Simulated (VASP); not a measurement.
Here is a VASP 6.6.1 calculation.

POSCAR

```
FeO
1.0
    4.3584740600      2.1792370300      2.1792370300
    2.1792370300      4.3584740600      2.1792370300
    2.1792370300      2.1792370300      4.3584740600
Fe O
2 2
Direct
    0.0000000000      0.0000000000      0.0000000000
    0.5000000000      0.5000000000      0.5000000000
    0.2500000000      0.2500000000      0.2500000000
    0.7500000000      0.7500000000      0.7500000000
```

File INCAR.step1:

```
SYSTEM = FeO
PREC = Accurate ; ENCUT = 660
ISMEAR = -1 ; SIGMA = 0.1
LREAL = .False. ; LASPH = .True.
NELM = 200 ; ISPIN = 2
MAGMOM = 4 4 0 0 ; LMAXMIX = 4
NBANDS = 26 ; GGA = PE
ALGO = Normal ; EDIFF = 1E-5
LWAVE = .True. ; LCHARG = .False.
GGA_COMPAT = .False.
```

Contents of INCAR.step2:

```
SYSTEM = FeO
PREC = Accurate ; ENCUT = 660
EDIFF = 1E-6 ; ISMEAR = -1
SIGMA = 0.1 ; LREAL = .False.
LASPH = .True. ; NELM = 200
ALGO = Normal ; ISIF = 2
LWAVE = .False. ; LCHARG = .False.
ISPIN = 2 ; MAGMOM = 4 4 0 0
LORBIT = 11 ; LMAXMIX = 4
METAGGA = R2SCAN ; LMIXTAU = .True.
NBANDS = 26 ; ISTART = 1
GGA_COMPAT = .False.
```

File KPOINTS:

```
regular mesh
0
Gamma
  7 7 7
  0 0 0
```

Potentials or basis: VASP PAW PBE potentials, release 64 (Fe, O).

The run is started by

```console
$ cat potpaw_PBE.64/Fe/POTCAR potpaw_PBE.64/O/POTCAR > POTCAR
$ cp INCAR.step1 INCAR
$ mpirun -np 1 vasp_std > vasp.out
$ cp INCAR.step2 INCAR
$ mpirun -np 1 vasp_std > vasp.out
```

Task: Estimate the site moments.

Result: Fe +3.69; O +0.27 μB.

Task: Predict the band gap on the k mesh.

Result: Zero (filled and empty bands overlap).

Caveat: the cell stands under tension; semilocal functionals often make such compounds metallic where correlation or magnetic order opens a gap, which also shifts bond lengths. With open d or f shells a metallic result of r2SCAN can be an artefact of self-interaction; +U or a hybrid may open a gap.

Run time: the r2SCAN single point behind this (4 atoms in its input) needed 46 min (wall time) on one MPI rank of virtual AMD Turin. The host was shared, so the time is rough.
